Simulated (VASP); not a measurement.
Set up this calculation in VASP 6.6.1, as the native input.

```
Task                   : single point
Functional             : PBE
Dispersion             : D3(BJ)
Potentials or basis    : VASP PAW PBE potentials, release 64 (Ge_d, Se)
Cutoff                 : 500 eV
k mesh                 : 2 × 6 × 6
Occupations            : fermi-dirac, width 0.02 eV
Spin                   : no spin polarisation
Dipole correction      : no
Further INCAR settings : ALGO = Normal; EDIFF = 1e-06; NBANDS = 50
```

The structure of GeSe lies in POSCAR:

```
GeSe
1.0
   11.0031142427      0.0000000000      0.0000000000
    0.0000000000      3.8828187102      0.0000000000
    0.0000000000      0.0000000000      4.4165994187
Ge Se
4 4
Direct
    0.1244977450      0.7500000000      0.8882318259
    0.6244977450      0.7500000000      0.6117681741
    0.3755022550      0.2500000000      0.3882318259
    0.8755022550      0.2500000000      0.1117681741
    0.8546979276      0.7500000000      0.5007117930
    0.3546979276      0.7500000000     -0.0007117930
    0.6453020724      0.2500000000      1.0007117930
    0.1453020724      0.2500000000      0.4992882070
```

The input as run:

INCAR

```
  PREC = Accurate
  ENCUT = 500
  EDIFF = 1E-6
  ISMEAR = -1
  SIGMA = 0.02
  LREAL = False
  LASPH = True
  NELM = 120
  ALGO = Normal
  ISIF = 2
  LWAVE = False
  LCHARG = False
  GGA = PE
  IVDW = 12
  NBANDS = 50
  GGA_COMPAT = False
```

KPOINTS

```
Automatic mesh
0
Gamma
  2 6 6
```

Potentials or basis: VASP PAW PBE potentials, release 64 (Ge_d, Se).

Command:

```sh
$ cat potpaw_PBE.64/Ge_d/POTCAR potpaw_PBE.64/Se/POTCAR > POTCAR
$ mpirun -np 1 vasp_std > vasp.out
```

Results of the run:

The pressure is 0.0 GPa and the largest force is 0.020 eV/Å. The band gap on the k mesh is 0.71 eV (least direct gap 0.91 eV) and the dispersion energy per atom is -0.358 eV.

It took 3.4 min on 1 thread of Oxide Virtual Turin-like Processor (shared host), peak memory 0.35 GiB.
